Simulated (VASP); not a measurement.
# HfO2 (Fm-3m) in VASP: a series of runs

HfO2 is run at these levels: PBE; tasks: relaxation of the atoms.

All numbers are computed with VASP 6.6.1; they aren't measurements. Logs are shortened: lines on timing, memory, paths and dates and some standing lists are left out, and cuts for length are marked.

**1. The cell of the first run**

It takes space group Fm-3m (No. 225, cubic). The conventional cell has a = 5.149 Å, b = 5.149 Å, c = 5.149 Å, α = 90.00°, β = 90.00°, γ = 90.00°. Hf (site symmetry m-3m) has 8 O at 2.23 Å within 2.9 Å. O (site symmetry -43m) has 4 Hf at 2.23 Å and 6 O at 2.57 Å within 2.9 Å.

**2. Relaxation of the atoms, PBE (11.38 Å³/atom)**

The input, INCAR:

```
ALGO = Normal
EDIFF = 1E-7
EDIFFG = -0.02
ENCUT = 520
GGA = PE
IBRION = 2
ISIF = 2
ISMEAR = -1
LASPH = T
LCHARG = F
LREAL = F
LWAVE = F
NELM = 80
NSW = 80
PREC = Accurate
SIGMA = 0.02
```

The input, KPOINTS:

```
k-points
0
Gamma
  10 10 10
```

The input, POSCAR:

```
HfO2
1.0
    0.0000000000      2.5744375797      2.5744375797
    2.5744375797      0.0000000000      2.5744375797
    2.5744375797      2.5744375797      0.0000000000
Hf O
1 2
Direct
    0.0000000000      0.0000000000      0.0000000000
    0.2500000000      0.2500000000      0.2500000000
    0.7500000000      0.7500000000      0.7500000000
```

Potentials or basis: VASP PAW PBE potentials, release 64 (Hf_pv, O).

Started as:

```console
cat potpaw_PBE.64/Hf_pv/POTCAR potpaw_PBE.64/O/POTCAR > POTCAR
mpirun -np 1 vasp_std > vasp.out
```

OUTCAR:

```text
EDIFF = 1E-7
   EDIFFG = -0.02
   ENCUT = 520
   GGA = PE
   IBRION = 2
   ISIF = 2
   ISMEAR = -1
   LASPH = T
   LREAL = F
   NELM = 80
   NSW = 80
   PREC = Accurate

 ion  position               nearest neighbor table
   1  0.000  0.000  0.000-   2 2.23   3 2.23   3 2.23   3 2.23   3 2.23   2 2.23   2 2.23   2 2.23

   2  0.250  0.250  0.250-   1 2.23   1 2.23   1 2.23   1 2.23
   3  0.750  0.750  0.750-   1 2.23   1 2.23   1 2.23   1 2.23

  LATTYP: Found a face centered cubic cell.
 ALAT       =     5.1488751594

  Lattice vectors:

 A1 = (   0.0000000000,   2.5744375797,   2.5744375797)
 A2 = (   2.5744375797,   0.0000000000,   2.5744375797)
 A3 = (   2.5744375797,   2.5744375797,   0.0000000000)

Analysis of symmetry for initial positions (statically):
=====================================================================
 Subroutine PRICEL returns:
 Original cell was already a primitive cell.

 Routine SETGRP: Setting up the symmetry group for a
 face centered cubic supercell.

 Subroutine GETGRP returns: Found 48 space group operations
 (whereof 48 operations were pure point group operations)
 out of a pool of 48 trial point group operations.

The static configuration has the point symmetry O_h .

Analysis of symmetry for dynamics (positions and initial velocities):
=====================================================================
 Subroutine PRICEL returns:
 Original cell was already a primitive cell.

 Routine SETGRP: Setting up the symmetry group for a
 face centered cubic supercell.

 Subroutine GETGRP returns: Found 48 space group operations
 (whereof 48 operations were pure point group operations)
 out of a pool of 48 trial point group operations.

The dynamic configuration has the point symmetry O_h .

 Subroutine INISYM returns: Found 48 space group operations
 (whereof 48 operations are pure point group operations),
 and found     1 'primitive' translations

----------------------------------------------------------------------------------------

                                     Primitive cell

  volume of cell :      34.1253

  direct lattice vectors                    reciprocal lattice vectors
     0.000000000  2.574437580  2.574437580    -0.194217177  0.194217177  0.194217177
     2.574437580  0.000000000  2.574437580     0.194217177 -0.194217177  0.194217177
     2.574437580  2.574437580  0.000000000     0.194217177  0.194217177 -0.194217177

  length of vectors
     3.640804541  3.640804541  3.640804541     0.336394019  0.336394019  0.336394019

  position of ions in fractional coordinates (direct lattice)
     0.000000000  0.000000000  0.000000000
     0.250000000  0.250000000  0.250000000
[... 96 lines left out ...]
   IALGO  =     38    algorithm
   IMIX   =      4    mixing-type and parameters
     AMIX     =   0.40;   BMIX     =  1.00
     AMIX_MAG =   1.60;   BMIX_MAG =  1.00
  volume/ion in A,a.u.               =      11.38        76.76
  Fermi-wavevector in a.u.,A,eV,Ry     =   1.414241  2.672528 27.212700  2.000077
  Thomas-Fermi vector in A             =   2.535803
   LORBIT       =      0    0 simple, 1 ext, 2 COOP (PROOUT), +10 PAW based schemes
   GGA     = PE    functional components
   LHFCALC =     F    Hartree Fock is set to
   AEXX    =    0.0000 exact exchange contribution
   IVDW    =     0    specifies the selected vdW correction
   LEPSILON=     F    determine dielectric tensor
   LRPA    =     F    only Hartree local field effects (RPA)
 conjugate gradient relaxation of ions
 non-spin polarized calculation
  energy-cutoff  :      520.00
  volume of cell :       34.13
 maximum number of plane-waves:       941
   NGX = 13   NGY = 13   NGZ = 13

 number of electron      21.9999995 magnetization

 Free energy of the ion-electron system (eV)
  ---------------------------------------------------
  ext. energy  EPLUGINS =         0.00000000
  ---------------------------------------------------
  free energy    TOTEN  =       -30.20032051 eV

  energy without entropy =      -30.20032051  energy(sigma->0) =      -30.20032051

 E-fermi :   4.2791     XC(G=0): -11.5927

 val. band max:        3.8901187172   @ k =   0.5000   0.5000   0.0000
 cond. band min:       7.5652757211   @ k =   0.5000   0.5000   0.0000
 fundamental gap:      3.6751570040
 Fermi energy:         4.2791474153

 k-point     1 :       0.0000    0.0000    0.0000
  band No.  band energies     occupation
      1     -26.0138      2.00000
      2     -26.0138      2.00000
      3     -26.0138      2.00000
      4     -14.5584      2.00000
      5     -11.7533      2.00000
      6      -1.1750      2.00000
      7      -1.1750      2.00000
      8      -1.1750      2.00000
      9       3.3052      2.00000
     10       3.3052      2.00000
     11       3.3052      2.00000
     12       7.6543      0.00000
     13       7.6543      0.00000
     14       9.3573      0.00000
[... 401 lines left out ...]
      2     -26.1038      2.00000
      3     -26.0907      2.00000
      4     -13.0802      2.00000
      5     -12.7048      2.00000
      6      -1.3083      2.00000
      7      -0.0353      2.00000
      8      -0.0212      2.00000
      9       2.5047      2.00000
     10       2.8128      2.00000
     11       2.8292      2.00000
     12       8.0118      0.00000
     13       8.7584      0.00000
     14      11.1635      0.00000
     15      11.6177      0.00000

 [... further k-points ...]

------------------------ aborting loop because EDIFF is reached ----------------------------------------

  FORCE on cell =-STRESS in cart. coord.  units (eV):
  Direction    XX          YY          ZZ          XY          YZ          ZX
  --------------------------------------------------------------------------------------
  -------------------------------------------------------------------------------------
  Total       -2.1912729     -2.1912729     -2.1912729     -0.0000000     -0.0000000      0.0000000
  in kB     -102.8797609   -102.8797609   -102.8797609     -0.0000000     -0.0000000      0.0000000
  external PRESSURE =    -102.8797609 kB  Pullay stress =       0.0000000 kB

 VOLUME and BASIS-vectors are now :
 -----------------------------------------------------------------------------
  energy-cutoff  :      520.00
  volume of cell :       34.13
      direct lattice vectors                 reciprocal lattice vectors
     0.000000000  2.574437580  2.574437580    -0.194217177  0.194217177  0.194217177
     2.574437580  0.000000000  2.574437580     0.194217177 -0.194217177  0.194217177
     2.574437580  2.574437580  0.000000000     0.194217177  0.194217177 -0.194217177

 POSITION                                       TOTAL-FORCE (eV/Angst)
 -----------------------------------------------------------------------------------
      0.00000      0.00000      0.00000        -0.000000     -0.000000      0.000000
      1.28722      1.28722      1.28722         0.000000      0.000000      0.000000
      3.86166      3.86166      3.86166        -0.000000     -0.000000     -0.000000
 -----------------------------------------------------------------------------------
    total drift:                                0.000000      0.000000      0.000000

  FREE ENERGIE OF THE ION-ELECTRON SYSTEM (eV)
  ---------------------------------------------------
  free  energy   TOTEN  =       -30.2003205125 eV

  energy  without entropy=      -30.2003205125  energy(sigma->0) =      -30.20032051

 reached required accuracy - stopping structural energy minimisation
```

OSZICAR:

```text
N       E                     dE             d eps       ncg     rms          rms(c)
DAV:   1     0.100093261412E+03    0.10009E+03   -0.12995E+04  1410   0.144E+03
DAV:   2    -0.323020580708E+02   -0.13240E+03   -0.12896E+03  1802   0.317E+02
DAV:   3    -0.360527609160E+02   -0.37507E+01   -0.37476E+01  1795   0.537E+01
DAV:   4    -0.360737236040E+02   -0.20963E-01   -0.20960E-01  1788   0.437E+00
DAV:   5    -0.360739075452E+02   -0.18394E-03   -0.18393E-03  1760   0.367E-01    0.434E+01
DAV:   6    -0.303632632434E+02    0.57106E+01   -0.31455E+01  1641   0.384E+01    0.404E+01
DAV:   7    -0.302456157910E+02    0.11765E+00   -0.82713E-01  1732   0.829E+00    0.280E+01
DAV:   8    -0.302146566718E+02    0.30959E-01   -0.30816E-01  1795   0.567E+00    0.617E+00
DAV:   9    -0.302002097865E+02    0.14447E-01   -0.53809E-02  1683   0.212E+00    0.166E+00
DAV:  10    -0.302003379405E+02   -0.12815E-03   -0.48669E-03  1927   0.543E-01    0.326E-01
DAV:  11    -0.302003046932E+02    0.33247E-04   -0.30060E-04  1627   0.141E-01    0.224E-01
DAV:  12    -0.302003194627E+02   -0.14769E-04   -0.62736E-05  1880   0.591E-02    0.630E-02
DAV:  13    -0.302003203556E+02   -0.89299E-06   -0.21035E-06  2025   0.113E-02    0.161E-02
DAV:  14    -0.302003205836E+02   -0.22793E-06   -0.11056E-06  1599   0.744E-03    0.388E-03
DAV:  15    -0.302003205125E+02    0.71054E-07   -0.10581E-07  1139   0.253E-03
   1 F= -.30200321E+02 E0= -.30200321E+02  d E =-.302003E+02
```

CONTCAR:

```text
HfO2
   1.00000000000000
     0.0000000000000000    2.5744375797000001    2.5744375797000001
     2.5744375797000001    0.0000000000000000    2.5744375797000001
     2.5744375797000001    2.5744375797000001    0.0000000000000000
  Hf              O
     1     2
Direct
     0.0000000000000000    0.0000000000000000    0.0000000000000000
     0.2500000000000000    0.2500000000000000    0.2500000000000000
     0.7500000000000000    0.7500000000000000    0.7500000000000000

  0.00000000E+00  0.00000000E+00  0.00000000E+00
  0.00000000E+00  0.00000000E+00  0.00000000E+00
  0.00000000E+00  0.00000000E+00  0.00000000E+00
```

Run time: 24 s. Hardware: 1 thread of Intel Xeon Platinum 8259CL at 2.50GHz (Skylake/Cascade Lake), shared host; peak memory 0.17 GiB.

What came out:

```yaml
Free_energy: -30.2003 eV
Pressure_after_relaxing: -10.3 GPa
Band_gap_on_the_k_mesh: 3.68 eV
```

Final structure:
```
CELL_PARAMETERS angstrom
0.00000 2.57444 2.57444
2.57444 0.00000 2.57444
2.57444 2.57444 0.00000
ATOMIC_POSITIONS crystal
Hf 0.00000 0.00000 0.00000
O 0.25000 0.25000 0.25000
O 0.75000 0.75000 0.75000
```

Levels at points of the mesh, in eV from the valence-band top:
| k point | band 9 | band 10 | band 11 | band 12 | band 13 | band 14 |
| --- | --- | --- | --- | --- | --- | --- |
| (0.00, 0.00, 0.00) | -0.58 | -0.58 | -0.58 | 3.76 | 3.76 | 5.47 |
| (0.50, 0.00, 0.00) | -2.63 | -1.78 | -1.78 | 4.43 | 4.43 | 6.55 |
| (0.50, 0.50, 0.00) | -1.45 | -1.45 | 0.00 | 3.68 | 5.25 | 6.22 |

Caveat: the relaxation stopped at its first step, so nothing moved; spin-orbit coupling is left out, which moves the levels of the heavy elements.

**3. Relaxation of the atoms, PBE (11.60 Å³/atom)**

This run uses another cell than the first one, of 11.60 Å³/atom.

The input, INCAR:

```
SYSTEM = HfO2
PREC = Accurate
ENCUT = 520
EDIFF = 1E-6
ISMEAR = -1
SIGMA = 0.02
LREAL = .False.
LASPH = .True.
NELM = 60
ALGO = Normal
ISIF = 2
LWAVE = .False.
LCHARG = .False.
GGA = PE
IBRION = 2
NSW = 80
EDIFFG = -0.02
```

The input, KPOINTS:

```
Automatic mesh
0
Gamma
  10 10 10
  0 0 0
```

The input, POSCAR:

```
HfO2
1.0
    0.0000000000      2.5911551753      2.5911551753
    2.5911551753      0.0000000000      2.5911551753
    2.5911551753      2.5911551753      0.0000000000
Hf O
1 2
Direct
    0.0000000000      0.0000000000      0.0000000000
    0.2500000000      0.2500000000      0.2500000000
    0.7500000000      0.7500000000      0.7500000000
```

Potentials or basis: VASP PAW PBE potentials, release 64 (Hf_pv, O).

Started as:

```console
cat potpaw_PBE.64/Hf_pv/POTCAR potpaw_PBE.64/O/POTCAR > POTCAR
mpirun -np 1 vasp_std > vasp.out
```

Run time: 21 s. Hardware: 1 thread of Intel Xeon Platinum 8259CL at 2.50GHz (Skylake/Cascade Lake), shared host; peak memory 0.17 GiB.

It converged, with:

* Free energy: -30.1501 eV
* Pressure after relaxing: -14.1 GPa
* Band gap on the k mesh: 3.62 eV

Final structure:
```xyz
3
Lattice="0.0000 2.5912 2.5912 2.5912 0.0000 2.5912 2.5912 2.5912 0.0000" Properties=species:S:1:pos:R:3 pbc="T T T"
Hf    0.0000    0.0000    0.0000
O     1.2956    1.2956    1.2956
O     3.8867    3.8867    3.8867
```

Levels at points of the mesh, in eV from the valence-band top:
```tsv
k point	band 7	band 8	band 9	band 10	band 11	band 12	band 13	band 14	band 15
(0.00, 0.00, 0.00)	-4.95	-4.95	-0.58	-0.58	-0.58	3.71	3.71	5.31	9.61
(0.50, 0.00, 0.00)	-3.98	-2.95	-2.58	-1.75	-1.75	4.36	4.36	6.38	8.69
(0.50, 0.50, 0.00)	-3.31	-3.31	-1.42	-1.42	0.00	3.62	5.15	6.05	7.58
```

Caveat: the relaxation stopped at its first step, so nothing moved; spin-orbit coupling is left out, which moves the levels of the heavy elements.

**4. Relaxation of the atoms, PBE (11.82 Å³/atom)**

This run uses another cell than the first one, of 11.82 Å³/atom.

INCAR: that of step 3 with these lines changed.

```diff
@@ -8,3 +8,3 @@
 LASPH = .True.
-NELM = 60
+NELM = 100
 ALGO = Normal
```

The input, KPOINTS:

```
regular mesh
0
Gamma
  10 10 10
  0 0 0
```

The input, POSCAR:

```
HfO2
1.0
    0.0000000000      2.6076597933      2.6076597933
    2.6076597933      0.0000000000      2.6076597933
    2.6076597933      2.6076597933      0.0000000000
Hf O
1 2
Direct
    0.0000000000      0.0000000000      0.0000000000
    0.2500000000      0.2500000000      0.2500000000
    0.7500000000      0.7500000000      0.7500000000
```

Potentials or basis: VASP PAW PBE potentials, release 64 (Hf_pv, O).

Started as:

```console
cat potpaw_PBE.64/Hf_pv/POTCAR potpaw_PBE.64/O/POTCAR > POTCAR
mpirun -np 1 vasp_std > vasp.out
```

OUTCAR:

```text
SYSTEM = HfO2
   PREC = Accurate
   ENCUT = 520
   EDIFF = 1E-6
   ISMEAR = -1
   LREAL = .False.
   LASPH = .True.
   NELM = 100
   ISIF = 2
   GGA = PE
   IBRION = 2
   NSW = 80
   EDIFFG = -0.02

 ion  position               nearest neighbor table
   1  0.000  0.000  0.000-   3 2.26   3 2.26   3 2.26   2 2.26   3 2.26   2 2.26   2 2.26   2 2.26

   2  0.250  0.250  0.250-   1 2.26   1 2.26   1 2.26   1 2.26
   3  0.750  0.750  0.750-   1 2.26   1 2.26   1 2.26   1 2.26

[... 629 lines left out ...]
  Direction    XX          YY          ZZ          XY          YZ          ZX
  --------------------------------------------------------------------------------------
  -------------------------------------------------------------------------------------
  Total       -3.8944724     -3.8944724     -3.8944724      0.0000000      0.0000000     -0.0000000
  in kB     -175.9447962   -175.9447962   -175.9447962      0.0000000      0.0000000     -0.0000000
  external PRESSURE =    -175.9447962 kB  Pullay stress =       0.0000000 kB

 VOLUME and BASIS-vectors are now :
 -----------------------------------------------------------------------------
  energy-cutoff  :      520.00
  volume of cell :       35.46
      direct lattice vectors                 reciprocal lattice vectors
     0.000000000  2.607659793  2.607659793    -0.191742804  0.191742804  0.191742804
     2.607659793  0.000000000  2.607659793     0.191742804 -0.191742804  0.191742804
     2.607659793  2.607659793  0.000000000     0.191742804  0.191742804 -0.191742804

 POSITION                                       TOTAL-FORCE (eV/Angst)
 -----------------------------------------------------------------------------------
      0.00000      0.00000      0.00000        -0.000000     -0.000000     -0.000000
      1.30383      1.30383      1.30383         0.000000      0.000000      0.000000
      3.91149      3.91149      3.91149         0.000000      0.000000     -0.000000
 -----------------------------------------------------------------------------------
    total drift:                                0.000000      0.000000      0.000000

  FREE ENERGIE OF THE ION-ELECTRON SYSTEM (eV)
  ---------------------------------------------------
  free  energy   TOTEN  =       -30.0845752123 eV

  energy  without entropy=      -30.0845752123  energy(sigma->0) =      -30.08457521

 reached required accuracy - stopping structural energy minimisation
```

OSZICAR:

```text
N       E                     dE             d eps       ncg     rms          rms(c)
DAV:   1     0.968859486305E+02    0.96886E+02   -0.12826E+04  1410   0.143E+03
DAV:   2    -0.320721080273E+02   -0.12896E+03   -0.12646E+03  1788   0.311E+02
DAV:   3    -0.360293887810E+02   -0.39573E+01   -0.39536E+01  1844   0.542E+01
DAV:   4    -0.360532671743E+02   -0.23878E-01   -0.23873E-01  1725   0.463E+00
DAV:   5    -0.360534939718E+02   -0.22680E-03   -0.22679E-03  1837   0.403E-01    0.400E+01
DAV:   6    -0.302770427337E+02    0.57765E+01   -0.32715E+01  1655   0.381E+01    0.384E+01
DAV:   7    -0.301384861292E+02    0.13856E+00   -0.91647E-01  1725   0.857E+00    0.270E+01
DAV:   8    -0.301015514662E+02    0.36935E-01   -0.37897E-01  1767   0.612E+00    0.617E+00
DAV:   9    -0.300843956461E+02    0.17156E-01   -0.60766E-02  1662   0.228E+00    0.165E+00
DAV:  10    -0.300845925339E+02   -0.19689E-03   -0.49883E-03  1959   0.544E-01    0.351E-01
DAV:  11    -0.300845558925E+02    0.36641E-04   -0.30757E-04  1627   0.137E-01    0.228E-01
DAV:  12    -0.300845744028E+02   -0.18510E-04   -0.69652E-05  1866   0.619E-02    0.706E-02
DAV:  13    -0.300845752123E+02   -0.80951E-06   -0.20765E-06  1520   0.112E-02
   1 F= -.30084575E+02 E0= -.30084575E+02  d E =-.300846E+02
```

It took 22 s on 1 thread of Intel Xeon Platinum 8259CL at 2.50GHz (Skylake/Cascade Lake), shared host; peak memory 0.17 GiB.

What came out:

```
Free energy             : -30.0846 eV
Pressure after relaxing : -17.6 GPa
Band gap on the k mesh  : 3.57 eV
```

Final structure:
```
CELL_PARAMETERS angstrom
0.00000 2.60766 2.60766
2.60766 0.00000 2.60766
2.60766 2.60766 0.00000
ATOMIC_POSITIONS crystal
Hf 0.00000 0.00000 0.00000
O 0.25000 0.25000 0.25000
O 0.75000 0.75000 0.75000
```

Caveat: the relaxation stopped at its first step, so nothing moved; spin-orbit coupling is left out, which moves the levels of the heavy elements. A k mesh can miss the band edges.

**5. Overview**

| cell | gap on the mesh (eV) | pressure (GPa) |
| --- | --- | --- |
| atoms relaxed from a = 3.641 Å, angles 60.0°, 3 atoms | 3.68 | -10.3 |
| atoms relaxed from a = 3.664 Å, angles 60.0°, 3 atoms | 3.62 | -14.1 |
| atoms relaxed from a = 3.688 Å, angles 60.0°, 3 atoms | 3.57 | -17.6 |

Alike in all rows: task relaxation of the atoms; level PBE; potentials or basis VASP PAW PBE potentials, release 64 (Hf_pv, O); no spin polarisation; k mesh 10 × 10 × 10; cutoff (eV) 520; smearing fermi-dirac 0.02 eV.

Caveats: the relaxation stopped at its first step, so nothing moved; spin-orbit coupling is left out, which moves the levels of the heavy elements.

Absolute energies hang on the potentials; compare differences alone.
